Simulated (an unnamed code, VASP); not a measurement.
# TaSi2, level by level in two programs

```
CELL_PARAMETERS angstrom
4.78000 0.00000 0.00000
-2.39000 4.13960 0.00000
0.00000 0.00000 6.56400
ATOMIC_POSITIONS crystal
Ta 0.00000 0.50000 0.16667
Ta 0.50000 0.50000 0.83333
Ta 0.50000 0.00000 0.50000
Si 0.33330 0.16665 0.16667
Si 0.16665 0.83335 0.83333
Si 0.83335 0.66670 0.50000
Si 0.66670 0.83335 0.16667
Si 0.83335 0.16665 0.83333
Si 0.16665 0.33330 0.50000
```

Single points on this cell with VASP 6.6.1 and the unnamed code. Each row is one pair of runs. Alike in all rows: spin: off; smearing: fermi-dirac, width 0.05 eV.

```csv
level,k mesh,"VASP's potentials, cutoff","unnamed code's potentials, cutoff","gap on the k mesh at the Fermi level (eV), VASP","gap on the k mesh at the Fermi level (eV), the unnamed code","pressure (GPa), VASP","pressure (GPa), the unnamed code","rms of the force components (eV/Å), VASP","rms of the force components (eV/Å), the unnamed code"
HSE06,4 × 4 × 4,"VASP PAW PBE potentials, release 64 (Ta_pv, Si), 520 eV","unnamed-code PAW, 420 eV",none,none,-1.0,-0.3,0.452,0.455
r2SCAN+U (Ta d U = 5.0 eV),5 × 5 × 3,"VASP PAW PBE potentials, release 64 (Ta_sv_GW, Si), 550 eV","unnamed-code PAW, 500 eV",none,none,7.7,1.9,0.463,0.435
r2SCAN+U (Ta d U = 6.0 eV),5 × 5 × 3,"VASP PAW PBE potentials, release 64 (Ta_sv_GW, Si), 550 eV","unnamed-code PAW, 500 eV",none,none,9.4,2.4,0.476,0.441
r2SCAN+U (Ta d U = 2.0 eV),5 × 5 × 3,"VASP PAW PBE potentials, release 64 (Ta_sv_GW, Si), 550 eV","unnamed-code PAW, 500 eV",?,none,?,0.8,?,0.410
r2SCAN+U (Ta d U = 3.0 eV),5 × 5 × 3,"VASP PAW PBE potentials, release 64 (Ta_sv_GW, Si), 550 eV","unnamed-code PAW, 500 eV",none,none,4.4,1.2,0.437,0.418
```

Problem. Fill in what VASP gave in row 4.

Solution. gap on the k mesh at the Fermi level (eV): none; pressure (GPa): 2.8; rms of the force components (eV/Å): 0.424.

VASP's potentials hold 57 valence electrons a cell and the unnamed code's 63 in some rows, so a difference there can come from the potentials and not from the codes.

A gap of «none» marks a metal or a gap that the smearing closes.

The k mesh is coarse in some rows, so the values compare programs but aren't converged. Neither program's run includes spin-orbit coupling.

Wall times: r2SCAN+U single point in the unnamed code (4 runs), 5.1 to 7.4 s each on 4 threads; HSE06 single point in the unnamed code, 79 s on one NVIDIA H100 GPU, with 2 threads. They ran on 1 to 4 threads or MPI ranks of various AMD EPYC, Arm Neoverse and Intel Xeon processors, plus one NVIDIA H100 GPU for one of the runs. The times give a sense of scale, and aren't a controlled comparison. The hosts were shared, so the times are rough. The unnamed code was a development build.
